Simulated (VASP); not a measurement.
## Se: single point with r2SCAN

Se:

```xyz
1
Lattice="-1.3954 1.3954 1.3954 1.3954 -1.3954 1.3954 1.3954 1.3954 -1.3954" Properties=species:S:1:pos:R:3 pbc="T T T"
Se    0.0000    0.0000    0.0000
```

This isn't the form of Se at room conditions, which is trigonal, of chains.

- Program: VASP 6.6.1
- Task: single point
- Functional: r2SCAN
- Potentials or basis: VASP PAW PBE potentials, release 64 (Se)
- Cutoff: 550 eV
- k mesh: 20 × 20 × 20
- Occupations: fermi-dirac, width 0.1 eV
- Spin: no spin polarisation

```json
{
 "Pressure": "186.4 GPa",
 "Band gap on the k mesh": "zero (bands 3 and 4 overlap by 17.09 eV)"
}
```

Levels at points of the mesh, in eV from the Fermi level:
```
           k point  band 1  band 2  band 3  band 4  band 5  band 6  band 7  band 8
(0.00, 0.00, 0.00)  -25.44    8.11    8.11    8.11   14.55   14.55   14.55   19.01
(0.50, 0.00, 0.00)  -16.42  -14.17    0.43    4.37    7.51    8.78   23.63   25.24
(0.50, 0.50, 0.50)   -7.87   -7.01   -7.01   -7.01    0.37    0.37   31.93   31.93
```

Wall time 98 s on 1 thread of Intel Xeon 8481C, with other jobs on the host, peak memory 0.14 GiB.

Caveat: the cell stands under pressure; the PAW data sets were made with another functional, which shifts forces and pressure a little.
